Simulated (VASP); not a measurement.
# K (P6_3/mmc) in VASP: notebook, part 2 of 2

VASP 6.6.1.

## Step 3: Single point, PBE (33.18 Å³/atom)

Contents of INCAR:

```
SYSTEM = K
PREC = Accurate
ENCUT = 520
EDIFF = 1E-6
ISMEAR = -1
SIGMA = 0.1
LREAL = .FALSE.
LASPH = .TRUE.
NELM = 80
ALGO = Normal
ISIF = 2
LWAVE = .FALSE.
LCHARG = .FALSE.
GGA = PE
NBANDS = 26
```

Contents of KPOINTS:

```
Automatic mesh
0
G
  8 8 3
  0 0 0
```

Contents of POSCAR:

```
K
1.0
    3.6129155327      0.0000000000      0.0000000000
   -1.8064577664      3.1288766331      0.0000000000
    0.0000000000      0.0000000000     11.7419754814
K
4
Direct
    0.0000000000      0.0000000000      0.0000000000
    0.0000000000      0.0000000000      0.5000000000
    0.3333333333      0.6666666667      0.2500000000
    0.6666666667      0.3333333333      0.7500000000
```

Potentials or basis: VASP PAW PBE potentials, release 64 (K_sv).

Command:

```console
$ cat potpaw_PBE.64/K_sv/POTCAR > POTCAR
$ mpirun -np 1 vasp_std > vasp.out
```

OUTCAR:

```text
SYSTEM = K
   PREC = Accurate
   ENCUT = 520
   EDIFF = 1E-6
   ISMEAR = -1
   LREAL = .FALSE.
   LASPH = .TRUE.
   NELM = 80
   ISIF = 2
   GGA = PE

 ion  position               nearest neighbor table
   1  0.000  0.000  0.000-   3 3.60   4 3.60   4 3.60   3 3.60   4 3.60   3 3.60
   2  0.000  0.000  0.500-   3 3.60   4 3.60   4 3.60   3 3.60   4 3.60   3 3.60
   3  0.333  0.667  0.250-   1 3.60   2 3.60   1 3.60   2 3.60   1 3.60   2 3.60
   4  0.667  0.333  0.750-   1 3.60   2 3.60   1 3.60   2 3.60   1 3.60   2 3.60

  LATTYP: Found a hexagonal cell.
 ALAT       =     3.6129155327
 C/A-ratio  =     3.2500000000

  Lattice vectors:

 A1 = (   3.6129155327,   0.0000000000,   0.0000000000)
 A2 = (  -1.8064577664,   3.1288766331,   0.0000000000)
 A3 = (   0.0000000000,   0.0000000000,  11.7419754814)

Analysis of symmetry for initial positions (statically):
=====================================================================
 Subroutine PRICEL returns:
 Original cell was already a primitive cell.

 Routine SETGRP: Setting up the symmetry group for a
 hexagonal supercell.

[... 165 lines left out ...]
  energy without entropy =       -0.73488124  energy(sigma->0) =       -0.79960841

 E-fermi :   2.6478     XC(G=0):  -8.0167

 val. band max:        2.6329155966   @ k =   0.0000   0.0000   0.0000
 cond. band min:       2.6596605446   @ k =   0.3750   0.1250   0.3333
 fundamental gap:      0.0267449480
 Fermi energy:         2.6477809618

 k-point     1 :       0.0000    0.0000    0.0000
  band No.  band energies     occupation
      1     -29.6610      2.00000
      2     -29.6040      2.00000
      3     -29.6013      2.00000
      4     -29.5433      2.00000
      5     -13.5947      2.00000
      6     -13.2065      2.00000
[... 569 lines left out ...]
     25       5.0527      0.00000
     26       5.3172      0.00000

------------------------ aborting loop because EDIFF is reached ----------------------------------------

  FORCE on cell =-STRESS in cart. coord.  units (eV):
  Direction    XX          YY          ZZ          XY          YZ          ZX
  --------------------------------------------------------------------------------------
  -------------------------------------------------------------------------------------
  Total       10.0708219     10.0708219     10.0329687     -0.0000000     -0.0000000      0.0000000
  in kB      121.5592698    121.5592698    121.1023644     -0.0000000     -0.0000000      0.0000000
  external PRESSURE =     121.4069680 kB  Pullay stress =       0.0000000 kB

 VOLUME and BASIS-vectors are now :
 -----------------------------------------------------------------------------
  energy-cutoff  :      520.00
  volume of cell :      132.74
      direct lattice vectors                 reciprocal lattice vectors
     3.612915533  0.000000000  0.000000000     0.276784771  0.159801762  0.000000000
    -1.806457766  3.128876633  0.000000000     0.000000000  0.319603525  0.000000000
     0.000000000  0.000000000 11.741975481     0.000000000  0.000000000  0.085164545

 POSITION                                       TOTAL-FORCE (eV/Angst)
 -----------------------------------------------------------------------------------
      0.00000      0.00000      0.00000        -0.000000      0.000000      0.000000
      0.00000      0.00000      5.87099         0.000000      0.000000      0.000000
     -0.00000      2.08592      2.93549         0.000000      0.000000     -0.000000
      1.80646      1.04296      8.80648        -0.000000     -0.000000      0.000000
 -----------------------------------------------------------------------------------
    total drift:                                0.000000     -0.000000      0.000000

  FREE ENERGIE OF THE ION-ELECTRON SYSTEM (eV)
  ---------------------------------------------------
  free  energy   TOTEN  =        -0.8643355766 eV

  energy  without entropy=       -0.7348812410  energy(sigma->0) =       -0.79960841
```

stdout:

```text
POSCAR found type information on POSCAR K
 POSCAR found :  1 types and       4 ions
 scaLAPACK will be used
 LDA part: xc-table for (Slater+PW92), standard interpolation
 POSCAR, INCAR and KPOINTS ok, starting setup
 FFT: planning ... GRIDC
 FFT: planning ... GRID_SOFT
 FFT: planning ... GRID
 WAVECAR not read
 entering main loop
```

It took 38 s on 1 thread of Intel Xeon 6975P-C (Granite Rapids), shared host; peak memory 0.25 GiB.

Results:

| Quantity | Value |
| --- | --- |
| Free energy | -0.8643 eV |
| Pressure | 12.1 GPa |
| Band gap on the k mesh | zero (bands 18 and 19 overlap by 2.73 eV) |

Levels at points of the mesh, in eV from the Fermi level:
```
           k point  band 15  band 16  band 17  band 18  band 19  band 20  band 21  band 22
(0.00, 0.00, 0.00)   -15.43   -15.43    -3.36    -1.97    -1.97    -0.01     1.52     2.95
(0.50, 0.00, 0.00)   -15.55   -15.52    -0.02    -0.02     0.28     0.39     1.19     1.56
```

Caveat: the cell stands under pressure.

## Step 4: Single point, PBE

This run uses another cell than the first one, of 44.25 Å³/atom.

Contents of INCAR:

```
PREC = Accurate
ENCUT = 520
EDIFF = 1E-7
ISMEAR = -1
SIGMA = 0.1
LREAL = False
LASPH = True
NELM = 100
ALGO = Normal
ISIF = 2
LWAVE = False
LCHARG = True
GGA = PE
LELF = True
LVHAR = True
NBANDS = 26
```

Contents of KPOINTS:

```
Automatic mesh
0
Gamma
  8 8 3
```

Contents of POSCAR:

```
K
1.0
    3.9765280818      0.0000000000      0.0000000000
   -1.9882640409      3.4437743377      0.0000000000
    0.0000000000      0.0000000000     12.9237162659
K
4
Direct
    0.0000000000      0.0000000000      0.0000000000
    0.0000000000      0.0000000000      0.5000000000
    0.3333333333      0.6666666667      0.2500000000
    0.6666666667      0.3333333333      0.7500000000
```

Command:

```console
$ cat potpaw_PBE.64/K_sv/POTCAR > POTCAR
$ mpirun -np 1 vasp_std > vasp.out
```

Run time: 50 s. Hardware: 1 thread of Intel Xeon 6975P-C (Granite Rapids), shared host; peak memory 0.29 GiB.

Results (log left out):

```
Free energy            : -3.0504 eV
Pressure               : 4.8 GPa
Band gap on the k mesh : zero (bands 18 and 19 overlap by 2.63 eV)
```

Stress tensor (GPa, compression positive):
```
4.79 0.00 0.00
0.00 4.79 0.00
0.00 0.00 4.70
```

Levels at points of the mesh, in eV from the Fermi level:
```csv
k point,band 14,band 15,band 16,band 17,band 18,band 19,band 20,band 21,band 22,band 23
"(0.00, 0.00, 0.00)",-15.40,-15.40,-15.40,-2.95,-1.87,-1.87,0.21,0.96,2.98,3.00
"(0.50, 0.00, 0.00)",-15.48,-15.45,-15.44,0.16,0.30,0.40,0.43,1.08,1.35,1.75
```

Caveat: the cell stands under pressure.

## Step 5: Single point, PBE (44.25 Å³/atom)

This run uses another cell than the first one, of 44.25 Å³/atom.

Contents of INCAR:

```
SYSTEM = K
PREC = Accurate ; ENCUT = 520
EDIFF = 1E-6 ; ISMEAR = -1
SIGMA = 0.1 ; LREAL = .False.
LASPH = .True. ; NELM = 100
ALGO = Normal ; ISIF = 2
LWAVE = .False. ; LCHARG = .False.
GGA = PE ; NBANDS = 26
```

Contents of KPOINTS:

```
Automatic mesh
0
Gamma
  8 8 3
  0 0 0
```

POSCAR is that of step 4.

Command:

```console
$ cat potpaw_PBE.64/K_sv/POTCAR > POTCAR
$ mpirun -np 1 vasp_std > vasp.out
```

Wall time 44 s (1 thread of Intel Xeon 6975P-C (Granite Rapids), shared host); peak memory 0.29 GiB.

The run converged. Its results:

```yaml
Free_energy: -3.0504 eV
Pressure: 4.8 GPa
Band_gap_on_the_k_mesh: zero (bands 18 and 19 overlap by 2.63 eV)
```

Stress tensor (GPa, compression positive):
```
4.79 0.00 0.00
0.00 4.79 0.00
0.00 0.00 4.70
```

Levels at points of the mesh, in eV from the Fermi level:
```
           k point  band 15  band 16  band 17  band 18  band 19  band 20  band 21  band 22
(0.00, 0.00, 0.00)   -15.40   -15.40    -2.95    -1.87    -1.87     0.21     0.96     2.98
(0.50, 0.00, 0.00)   -15.45   -15.44     0.16     0.30     0.40     0.43     1.08     1.35
```

Caveat: the cell stands under pressure.

The gap in the log of VASP goes by the Fermi energy; the results here count the filled bands.